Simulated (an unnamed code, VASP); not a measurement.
Two plane-wave programs on InAs

```
In As
1.0
     0.10790    2.87730    2.87730
     2.98520    0.00000    2.98520
     2.87730    2.87730    0.10790
In As
1 1
Direct
  0.50000 0.50000 0.50000
  0.00000 0.00000 0.00000
```

Change from the starting cell: strain +0.0750 x Voigt [0, 0, 0, 0, 1, 0], atoms carried along.

Alike in both runs: task single point; functional r2SCAN; k mesh 14 × 14 × 14; occupations gaussian, width 0.15 eV; no spin polarisation.

|  | VASP | unnamed code |
| --- | --- | --- |
| version | VASP 6.6.1 | unnamed code |
| potentials or method | VASP PAW PBE potentials, release 64 (In_d, As) | scalar-relativistic, plane waves, PAW |
| plane-wave cutoff (eV) | 520 | 500 |
| valence electrons in the cell | 18 | 28 |

```csv
,VASP,unnamed code,unnamed code less VASP
gap on the k mesh at the Fermi level (eV),none,none,-
pressure (GPa),-2.2,-2.3,-0.07
"traceless stress, the component that is largest in VASP (GPa)",-1.59,-1.59,-0.004
```

VASP's potentials were made for PBE, not for r2SCAN. A gap of «none» marks a metal or a gap that the smearing closes. VASP's potentials hold 18 valence electrons a cell and the unnamed code's 28, so a difference there can come from the potentials and not from the codes.
